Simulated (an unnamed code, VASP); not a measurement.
# AgCl in VASP and in the unnamed code

File POSCAR:

```
AgCl
1.0
    0.0000000000      2.7350000000      2.7350000000
    2.7350000000      0.0000000000      2.7350000000
    2.7350000000      2.7350000000      0.0000000000
Ag Cl
1 1
Direct
    0.0000000000      0.0000000000      0.0000000000
    0.5000000000      0.5000000000      0.5000000000
```

File INCAR.step1:

```
SYSTEM = AgCl
PREC = Accurate
ENCUT = 520
EDIFF = 1E-5
ISMEAR = -1
SIGMA = 0.05
LREAL = .False.
LASPH = .True.
NELM = 60
ALGO = Normal
ISIF = 2
LWAVE = .True.
LCHARG = .False.
GGA = PE
NBANDS = 16
```

INCAR.step2

```
SYSTEM = AgCl
PREC = Accurate
ENCUT = 520
EDIFF = 1E-7
ISMEAR = -1
SIGMA = 0.05
LREAL = .False.
LASPH = .True.
NELM = 60
ALGO = Normal
ISIF = 2
LWAVE = .False.
LCHARG = .False.
GGA = PE
LHFCALC = .True.
AEXX = 0.25
PRECFOCK = Normal
ISTART = 1
NBANDS = 16
```

The input KPOINTS:

```
Automatic mesh
0
Gamma
  5 5 5
  0 0 0
```

The input input.yaml:

```yaml
crystal:
  lattice:
    - [0.0, 2.735, 2.735]
    - [2.735, 0.0, 2.735]
    - [2.735, 2.735, 0.0]
  atoms:
    - { symbol: Ag, position: [0.0, 0.0, 0.0] }
    - { symbol: Cl, position: [0.5, 0.5, 0.5] }
hamiltonian:
  xc: pbe0
  pseudopotentials: { kind: paw }
kpoints:
  mp_grid: { grid: [5, 5, 5] }
scf:
  occupations: { method: fermi_dirac, width: 0.05 }
  n_extra_bands: 6
output:
  forces: true
  stress: true
  eigenvalues: true
  dos: { projected: true, de: 0.05 }
  write_density: true
  write_potential: true
  elf: true
  volumetric_format: npy
```

Alike in both runs: functional PBE0; k mesh 5 × 5 × 5; occupations fermi-dirac, width 0.05 eV; no spin polarisation.

|  | VASP | unnamed code |
| --- | --- | --- |
| version | VASP 6.6.1 | unnamed code |
| potentials or method | VASP PAW PBE potentials, release 64 (Ag, Cl) | unnamed-code PAW |
| plane-wave cutoff (eV) | 520 | 420 |
| valence electrons in the cell | 18 | 26 |
| task | single point | projected density of states |

|  | VASP | unnamed code | unnamed code less VASP |
| --- | --- | --- | --- |
| gap on the k mesh at the Fermi level (eV) | 3.26 | 3.26 | +0.002 |
| least direct gap on the mesh (eV) | 5.53 | 5.52 | -0.011 |
| pressure (GPa) | 3.3 | 3.6 | +0.25 |

VASP's potentials hold 18 valence electrons a cell and the unnamed code's 26, so a difference there can come from the potentials and not from the codes.

Noted on the unnamed code's run: odd divisions of the mesh miss points on the zone boundary, where band edges often lie, so the gap on the mesh can be too wide.

Cost of the runs:

- unnamed code: 28 s of wall time on 1 thread of an Intel Xeon at 2.3 GHz, started by `dft run input.yaml --threads 1 --pin off --max-ram 3584MiB --backend cpu --events-out ev --progress --plain --runs-dir out`.

Each run was timed once on a shared host, so it is rough. A time includes anything else that the run computed. The unnamed code was a development build.
